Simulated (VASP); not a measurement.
Wanted: the native input for a VASP 6.6.1 run.

```yaml
Task: single point
Functional: PBE
Potentials_or_basis: VASP PAW PBE potentials, release 64 (P, N)
Cutoff: 520 eV
k_mesh: 6 × 6 × 4
Occupations: gaussian, width 0.1 eV
Spin: no spin polarisation
Dipole_correction: no
Further_INCAR_settings: ALGO = Normal; EDIFF = 1e-06; NBANDS = 18
```

The structure of P3N lies in POSCAR:

```
P3N
1.0
    5.8363268630      0.0000000000      0.0000000000
   -2.9181634315      5.0544073281      0.0000000000
    0.0000000000      0.0000000000      4.8963333660
P N
3 1
Direct
    0.4531369525      0.1202644940      0.8264387638
    0.8797355060      0.3328724585      0.8264387638
    0.6671275415      0.5468630475      0.8264387638
    0.6666666667      0.3333333333      0.1011741227
```

The cell was generated, and may not be a known phase.

These files were run (other wordings do the same):

INCAR

```
SYSTEM = P3N
PREC = Accurate
ENCUT = 520
EDIFF = 1E-6
ISMEAR = 0
SIGMA = 0.1
LREAL = .FALSE.
LASPH = .TRUE.
NELM = 60
ALGO = Normal
ISIF = 2
LWAVE = .FALSE.
LCHARG = .FALSE.
GGA = PE
NBANDS = 18
```

KPOINTS

```
regular mesh
0
G
  6 6 4
  0 0 0
```

Potentials or basis: VASP PAW PBE potentials, release 64 (P, N).

Launch:

```sh
$ cat potpaw_PBE.64/P/POTCAR potpaw_PBE.64/N/POTCAR > POTCAR
$ mpirun -np 1 vasp_std > vasp.out
```

It gave:

| Item | Value |
| --- | --- |
| Pressure | -0.1 GPa |
| Largest force | 0.108 eV/Å |
| Band gap on the k mesh | 3.18 eV (least direct gap 3.43 eV) |

Caveat: this functional lacks dispersion, which holds the molecules together, so the pressure and a relaxed volume are unreliable; this functional lacks dispersion, which binds layers or chains, so the pressure and a relaxed spacing across them are unreliable.

Wall time 100 s on 1 thread of Intel(R) Xeon(R) Platinum 8259CL CPU @ 2.50GHz (Skylake/Cascade Lake), with other jobs on the host, peak memory 0.29 GiB.
